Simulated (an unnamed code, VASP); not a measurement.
**GaN in VASP and in the unnamed code**

```
CELL_PARAMETERS angstrom
-0.48738 2.03354 2.03354
2.03354 -0.48738 2.03354
2.03354 2.03354 -0.48738
ATOMIC_POSITIONS crystal
Ga 0.00000 0.00000 0.00000
N 0.75000 0.75000 0.75000
```

Alike in both runs: task single point; functional r2SCAN; k mesh 12 × 12 × 12; occupations gaussian, width 0.05 eV; no spin polarisation.

```csv
,VASP,unnamed code
version,VASP 6.6.1,unnamed code
potentials or method,"VASP PAW PBE potentials, release 64 (Ga_d, N), cutoff 520 eV","scalar-relativistic, plane waves, PAW"
valence electrons in the cell,18,18
```

```csv
,VASP,unnamed code,unnamed code less VASP
gap on the k mesh at the Fermi level (eV),0.71,0.71,+0.007
least direct gap on the mesh (eV),0.71,0.71,+0.007
rms of the force components (eV/Å),7.082,7.078,-0.0038
```

VASP's potentials were made for PBE, not for r2SCAN. Atom by atom the forces differ by 0.004 eV/Å (rms over components).

Time and hardware:

|  | VASP | unnamed code |
| --- | --- | --- |
| wall time | not given | 19 s |
| run on | 1 core | 1 thread |
| processor | Intel Xeon Platinum 8488C (Sapphire Rapids) | Intel Xeon Platinum 8259CL (Skylake/Cascade Lake) |
| launch command | `mpirun -np 1 vasp_std > vasp.out` | `dft run input.yaml --threads 1 --pin off --max-ram 2560MiB --backend cpu --events-out ev --progress --plain --runs-dir out` |

Each time is that of a single run on a shared host, so it is rough. A time includes anything else that the run computed. The unnamed code was a development build. These times show the scale of the cost.
